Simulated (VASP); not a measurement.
# Be4TeSe3 (I-42m) in VASP: further runs, part 2 of 2

VASP 6.6.1. The steps go on from the part before.

## 4. Single point, PBE (19.18 Å³/atom)

This run uses another cell than the first one, of 19.18 Å³/atom.

Contents of INCAR:

```
SYSTEM = Be4TeSe3
ALGO = Normal
EDIFF = 1E-6
ENCUT = 600
GGA = PE
GGA_COMPAT = .FALSE.
ISIF = 2
ISMEAR = 0
LASPH = .TRUE.
LCHARG = .TRUE.
LELF = .TRUE.
LREAL = .FALSE.
LVHAR = .TRUE.
LWAVE = .FALSE.
NBANDS = 26
NELM = 120
PREC = Accurate
SIGMA = 0.02
```

Contents of KPOINTS:

```
k-points
0
G
  8 8 8
  0 0 0
```

Contents of POSCAR:

```
Be4TeSe3
1.0
   -2.6783978854      2.6783978854      5.3479653586
    2.6783978854     -2.6783978854      5.3479653586
    2.6783978854      2.6783978854     -5.3479653586
Be Te Se
4 1 3
Direct
    0.8667891161      0.3927240214      0.0000000000
    0.3927240214      0.8667891161      0.0000000000
    0.1332108839      0.1332108839      0.5259349054
    0.6072759786      0.6072759786      0.4740650946
    0.0000000000      0.0000000000      0.0000000000
    0.2500000000      0.7500000000      0.5000000000
    0.7500000000      0.2500000000      0.5000000000
    0.5000000000      0.5000000000      0.0000000000
```

Potentials or basis: VASP PAW PBE potentials, release 64 (Be, Te, Se).

Started as:

```
$ cat potpaw_PBE.64/Be/POTCAR potpaw_PBE.64/Te/POTCAR potpaw_PBE.64/Se/POTCAR > POTCAR
$ mpirun -np 1 vasp_std > vasp.out
```

OUTCAR:

```text
SYSTEM = Be4TeSe3
   EDIFF = 1E-6
   ENCUT = 600
   GGA = PE
   ISIF = 2
   ISMEAR = 0
   LASPH = .TRUE.
   LREAL = .FALSE.
   NELM = 120
   PREC = Accurate

 ion  position               nearest neighbor table
   1  0.867  0.393  0.000-   8 2.27   6 2.29   7 2.29   5 2.43
   2  0.393  0.867  0.000-   8 2.27   7 2.29   6 2.29   5 2.43
   3  0.133  0.133  0.526-   8 2.27   7 2.29   6 2.29   5 2.43
   4  0.607  0.607  0.474-   8 2.27   7 2.29   6 2.29   5 2.43
   5  0.000  0.000  0.000-   1 2.43   2 2.43   4 2.43   3 2.43
   6  0.250  0.750  0.500-   3 2.29   1 2.29   2 2.29   4 2.29
   7  0.750  0.250  0.500-   3 2.29   2 2.29   1 2.29   4 2.29
   8  0.500  0.500  0.000-   4 2.27   2 2.27   1 2.27   3 2.27

  LATTYP: Found a body centered tetragonal cell.
 ALAT       =     5.3567957708
 C/A-ratio  =     1.9967030992

  Lattice vectors:

 A1 = (  -2.6783978854,   2.6783978854,   5.3479653586)
 A2 = (   2.6783978854,  -2.6783978854,   5.3479653586)
 A3 = (   2.6783978854,   2.6783978854,  -5.3479653586)

Analysis of symmetry for initial positions (statically):
=====================================================================
 Subroutine PRICEL returns:
 Original cell was already a primitive cell.

 Routine SETGRP: Setting up the symmetry group for a
 body centered tetragonal supercell.

 Subroutine GETGRP returns: Found  8 space group operations
 (whereof  8 operations were pure point group operations)
 out of a pool of 16 trial point group operations.

The static configuration has the point symmetry D_2d.

Analysis of symmetry for dynamics (positions and initial velocities):
=====================================================================
 Subroutine PRICEL returns:
 Original cell was already a primitive cell.

 Routine SETGRP: Setting up the symmetry group for a
 body centered tetragonal supercell.

 Subroutine GETGRP returns: Found  8 space group operations
 (whereof  8 operations were pure point group operations)
 out of a pool of 16 trial point group operations.

The dynamic configuration has the point symmetry D_2d.

 Subroutine INISYM returns: Found  8 space group operations
 (whereof  8 operations are pure point group operations),
 and found     1 'primitive' translations

----------------------------------------------------------------------------------------

                                     Primitive cell

  volume of cell :     153.4613

  direct lattice vectors                    reciprocal lattice vectors
    -2.678397885  2.678397885  5.347965359     0.000000000  0.186678761  0.093493500
     2.678397885 -2.678397885  5.347965359     0.186678761  0.000000000  0.093493500
     2.678397885  2.678397885 -5.347965359     0.186678761  0.186678761  0.000000000

  length of vectors
     6.553500129  6.553500129  6.553500129     0.208782170  0.208782170  0.264003636

  position of ions in fractional coordinates (direct lattice)
     0.866789116  0.392724021  0.000000000
     0.392724021  0.866789116  0.000000000
     0.133210884  0.133210884  0.525934905
     0.607275979  0.607275979  0.474065095
     0.000000000  0.000000000  0.000000000
     0.250000000  0.750000000  0.500000000
     0.750000000  0.250000000  0.500000000
     0.500000000  0.500000000  0.000000000

  ion indices of the primitive-cell ions
   primitive index   ion index
[... 36 lines left out ...]
            Coordinates               Weight
  0.000000  0.000000  0.000000      1.000000
  0.125000  0.000000  0.000000      8.000000
  0.250000  0.000000  0.000000      8.000000
  0.375000 -0.000000  0.000000      8.000000
  0.500000  0.000000  0.000000      4.000000
  0.125000  0.125000  0.000000      8.000000
[... 16 lines left out ...]
  0.250000  0.125000  0.125000     16.000000
  0.375000  0.125000  0.125000      8.000000
 [... further k-points ...]
   k-points           NKPTS =     59   k-points in BZ     NKDIM =     59   number of bands    NBANDS=     26
   number of dos      NEDOS =    301   number of ions     NIONS =      8
   total plane-waves  NPLWV = 157464
   dimension x,y,z NGX =    54 NGY =   54 NGZ =   54
   dimension x,y,z NGXF=   108 NGYF=  108 NGZF=  108
   ions per type =               4   1   3
   NGX,Y,Z   is equivalent  to a cutoff of  13.70, 13.70, 13.70 a.u.
   NGXF,Y,Z  is equivalent  to a cutoff of  27.40, 27.40, 27.40 a.u.
 SYSTEM =  Be4TeSe3
   PREC   = accura    normal or accurate (medium, high low for compatibility)
   ISTART =      0    job   : 0-new  1-cont  2-samecut
   ICHARG =      2    charge: 1-file 2-atom 10-const
   ISPIN  =      1    spin polarized calculation?
   LNONCOLLINEAR =      F non collinear calculations
   LSORBIT =      F    spin-orbit coupling
   LASPH  =      T    aspherical Exc in radial PAW
   ENCUT  =  600.0 eV  44.10 Ry    6.64 a.u.  13.09 13.09 13.09*2*pi/ulx,y,z
   NELM   =    120;   NELMIN=  2; NELMDL= -5     # of ELM steps
   EDIFF  = 0.1E-05   stopping-criterion for ELM
   LREAL  =      F    real-space projection
   EDIFFG = 0.1E-04   stopping-criterion for IOM
   NSW    =      0    number of steps for IOM
   IBRION =     -1    ionic relax: 0-MD 1-quasi-New 2-CG
   NFREE  =      0    steps in history (QN), initial steepest desc. (CG)
   ISIF   =      2    stress and relaxation
   ISYM   =      2    0-nonsym 1-usesym 2-fastsym
   POTIM  = 0.5000    time-step for ionic-motion
   TEBEG  =    0.0;   TEEND  =   0.0 temperature during run
   PSTRESS=    0.0 pullay stress
   NELECT =      32.0000    total number of electrons
   NUPDOWN=      -1.0000    fix difference up-down
   EMIN   =  10.00;   EMAX   =-10.00  energy-range for DOS
   EFERMI =   0.00;   METHOD = LEGACY
   ISMEAR =     0;   SIGMA  =   0.02  broadening in eV -4-tet -1-fermi 0-gaus
   EFERMI_NEDOS =   21; number of points for ismear=-14 and -15
   IALGO  =     38    algorithm
   IMIX   =      4    mixing-type and parameters
     AMIX     =   0.40;   BMIX     =  1.00
     AMIX_MAG =   1.60;   BMIX_MAG =  1.00
  volume/ion in A,a.u.               =      19.18       129.45
  Fermi-wavevector in a.u.,A,eV,Ry     =   0.970790  1.834527 12.822579  0.942433
  Thomas-Fermi vector in A             =   2.100954
   LORBIT       =      0    0 simple, 1 ext, 2 COOP (PROOUT), +10 PAW based schemes
   GGA     = PE    functional components
   LHFCALC =     F    Hartree Fock is set to
   AEXX    =    0.0000 exact exchange contribution
   IVDW    =     0    specifies the selected vdW correction
   LEPSILON=     F    determine dielectric tensor
   LRPA    =     F    only Hartree local field effects (RPA)
 non-spin polarized calculation
 Gauss-broadening in eV      SIGMA  =   0.02
  energy-cutoff  :      600.00
  volume of cell :      153.46
 maximum number of plane-waves:      5186
 NGX is ok and might be reduce to    54

 number of electron      32.0000000 magnetization

 Free energy of the ion-electron system (eV)
  ---------------------------------------------------
  ext. energy  EPLUGINS =         0.00000000
  ---------------------------------------------------
  free energy    TOTEN  =       -33.98549771 eV

  energy without entropy =      -33.98549771  energy(sigma->0) =      -33.98549771

 E-fermi :   3.5659     XC(G=0):  -9.1464

 val. band max:        3.4756096707   @ k =   0.0000   0.0000   0.0000
 cond. band min:       5.8560286936   @ k =   0.0000   0.0000   0.0000
 fundamental gap:      2.3804190229
 Fermi energy:         3.5659442932

 k-point     1 :       0.0000    0.0000    0.0000
  band No.  band energies     occupation
      1      -9.8982      2.00000
      2      -8.6450      2.00000
      3      -8.5930      2.00000
      4      -6.6236      2.00000
      5      -1.4309      2.00000
      6      -0.8552      2.00000
[... 685 lines left out ...]
     25       9.7923      0.00000
     26       9.9748      0.00000

 [... further k-points ...]
[... 5 lines left out ...]
  --------------------------------------------------------------------------------------
  -------------------------------------------------------------------------------------
  Total       -1.7086963     -1.7086963     -1.6900117      0.0000000      0.0000000      0.0000000
  in kB      -17.8392544    -17.8392544    -17.6441818      0.0000000      0.0000000      0.0000000
  external PRESSURE =     -17.7742302 kB  Pullay stress =       0.0000000 kB

 VOLUME and BASIS-vectors are now :
 -----------------------------------------------------------------------------
  energy-cutoff  :      600.00
  volume of cell :      153.46
      direct lattice vectors                 reciprocal lattice vectors
    -2.678397885  2.678397885  5.347965359     0.000000000  0.186678761  0.093493500
     2.678397885 -2.678397885  5.347965359     0.186678761  0.000000000  0.093493500
     2.678397885  2.678397885 -5.347965359     0.186678761  0.186678761  0.000000000

 POSITION                                       TOTAL-FORCE (eV/Angst)
 -----------------------------------------------------------------------------------
     -1.26973      1.26973      6.73583         0.006695     -0.006695      0.010666
      1.26973     -1.26973      6.73583        -0.006695      0.006695      0.010666
      1.40866      1.40866     -1.38787         0.006695      0.006695     -0.010666
      1.26973      1.26973      3.96010        -0.006695     -0.006695     -0.010666
      0.00000      0.00000      0.00000        -0.000000      0.000000      0.000000
      2.67840     -0.00000      2.67398        -0.000000      0.000000      0.000000
     -0.00000      2.67840      2.67398        -0.000000      0.000000      0.000000
      0.00000      0.00000      5.34797        -0.000000      0.000000      0.000000
 -----------------------------------------------------------------------------------
    total drift:                               -0.000002     -0.000002     -0.000002

  FREE ENERGIE OF THE ION-ELECTRON SYSTEM (eV)
  ---------------------------------------------------
  free  energy   TOTEN  =       -33.9854977133 eV

  energy  without entropy=      -33.9854977133  energy(sigma->0) =      -33.98549771
```

Wall time 12 min (1 thread of Oxide Virtual Turin-like, shared host); peak memory 0.54 GiB.

What came out:

| Property | Result |
| --- | --- |
| Free energy | -33.9855 eV |
| Pressure | -1.8 GPa |
| Largest force | 0.014 eV/Å |
| Band gap on the k mesh | 2.38 eV |

Forces on the atoms (eV/Å):
```
Be   0.007 -0.007  0.011
Be  -0.007  0.007  0.011
Be   0.007  0.007 -0.011
Be  -0.007 -0.007 -0.011
Te   0.000  0.000  0.000
Se   0.000  0.000  0.000
Se   0.000  0.000  0.000
Se   0.000  0.000  0.000
```

Levels at points of the mesh, in eV from the valence-band top:
```csv
k point,band 13,band 14,band 15,band 16,band 17,band 18,band 19,band 20
"(0.00, 0.00, 0.00)",-2.53,-0.01,0.00,0.00,2.38,3.72,3.86,4.61
"(0.50, 0.00, 0.00)",-1.84,-1.81,-1.45,-0.80,4.20,4.57,4.89,4.90
"(0.50, 0.50, 0.00)",-1.34,-0.93,-0.69,-0.55,3.49,3.90,4.42,4.83
"(0.50, 0.50, 0.50)",-1.89,-1.89,-1.17,-1.17,2.42,2.54,3.27,3.58
```

Caveat: spin-orbit coupling is left out, which moves the levels of the heavy elements.

## 5. Single point, PBE (19.74 Å³/atom)

This run uses another cell than the first one, of 19.74 Å³/atom.

Contents of INCAR:

```
PREC     = Accurate       # precision mode
ENCUT    = 600            # plane-wave cutoff, eV
EDIFF    = 1E-6           # SCF threshold, eV
ISMEAR   = 0              # smearing method
SIGMA    = 0.02           # smearing width, eV
LREAL    = False          # projectors in reciprocal space
LASPH    = True           # aspherical terms in the spheres
NELM     = 120            # most SCF steps
ALGO     = Normal         # electronic algorithm
ISIF     = 2              # what is computed and relaxed
LWAVE    = False          # write WAVECAR
LCHARG   = False          # write CHGCAR
GGA      = PE             # functional
NBANDS   = 26             # bands
GGA_COMPAT= False
```

Contents of KPOINTS:

```
Automatic mesh
0
Gamma
  8 8 8
```

POSCAR: that of step 4 with these lines changed.

```diff
@@ -2,5 +2,5 @@
 1.0
-   -2.6783978854      2.6783978854      5.3479653586
-    2.6783978854     -2.6783978854      5.3479653586
-    2.6783978854      2.6783978854     -5.3479653586
+   -2.7041532912      2.7041532912      5.3993912572
+    2.7041532912     -2.7041532912      5.3993912572
+    2.7041532912      2.7041532912     -5.3993912572
 Be Te Se
```

Started as:

```
$ cat potpaw_PBE.64/Be/POTCAR potpaw_PBE.64/Te/POTCAR potpaw_PBE.64/Se/POTCAR > POTCAR
$ mpirun -np 1 vasp_std > vasp.out
```

Wall time 9.9 min (1 thread of Oxide Virtual Turin-like, shared host); peak memory 0.55 GiB.

The run converged. Its results:

```yaml
Free_energy: -33.9118 eV
Pressure: -3.5 GPa
Largest_force: 0.007 eV/Å
Band_gap_on_the_k_mesh: 2.42 eV
```

Forces on the atoms (eV/Å):
```
Be  -0.004  0.004 -0.004
Be   0.004 -0.004 -0.004
Be  -0.004 -0.004  0.004
Be   0.004  0.004  0.004
Te   0.000  0.000  0.000
Se   0.000  0.000  0.000
Se   0.000  0.000  0.000
Se   0.000  0.000  0.000
```

Levels at points of the mesh, in eV from the valence-band top:
| k point | band 12 | band 13 | band 14 | band 15 | band 16 | band 17 | band 18 | band 19 | band 20 | band 21 |
| --- | --- | --- | --- | --- | --- | --- | --- | --- | --- | --- |
| (0.00, 0.00, 0.00) | -2.44 | -2.44 | -0.01 | 0.00 | 0.00 | 2.42 | 3.68 | 3.73 | 4.61 | 4.62 |
| (0.50, 0.00, 0.00) | -2.24 | -1.77 | -1.74 | -1.39 | -0.77 | 4.19 | 4.55 | 4.87 | 4.88 | 5.40 |
| (0.50, 0.50, 0.00) | -1.37 | -1.29 | -0.90 | -0.66 | -0.52 | 3.41 | 3.81 | 4.39 | 4.79 | 5.46 |
| (0.50, 0.50, 0.50) | -2.05 | -1.81 | -1.81 | -1.11 | -1.11 | 2.47 | 2.60 | 3.30 | 3.60 | 3.77 |

Caveat: the cell stands under tension; spin-orbit coupling is left out, which moves the levels of the heavy elements. A k mesh can miss the band edges.

## 6. Overview

| cell | smearing | gap on the mesh (eV) | pressure (GPa) | largest force (eV/Å) |
| --- | --- | --- | --- | --- |
| a = 6.490 Å, angles 131.8, 131.8, 70.6°, 8 atoms, atomic positions A | gaussian 0.01 eV | 2.32 | 0.2 | 0.01 |
| a = 6.491 Å, angles 131.8, 131.8, 70.6°, 8 atoms, atomic positions B | gaussian 0.02 eV | 2.33 | 0.2 | 0.01 |
| a = 6.554 Å, angles 131.8, 131.8, 70.6°, 8 atoms, atomic positions C | gaussian 0.02 eV | 2.38 | -1.8 | 0.01 |
| a = 6.617 Å, angles 131.8, 131.8, 70.6°, 8 atoms, atomic positions C | gaussian 0.02 eV | 2.42 | -3.5 | 0.01 |

Alike in all rows: task single point; level PBE; potentials or basis VASP PAW PBE potentials, release 64 (Be, Te, Se); no spin polarisation; k mesh 8 × 8 × 8; cutoff (eV) 600.

Caveats: spin-orbit coupling is left out, which moves the levels of the heavy elements; the cell stands under tension (at least some runs).

Total energies depend on the potentials used, so only differences within one code and one set of settings carry meaning.
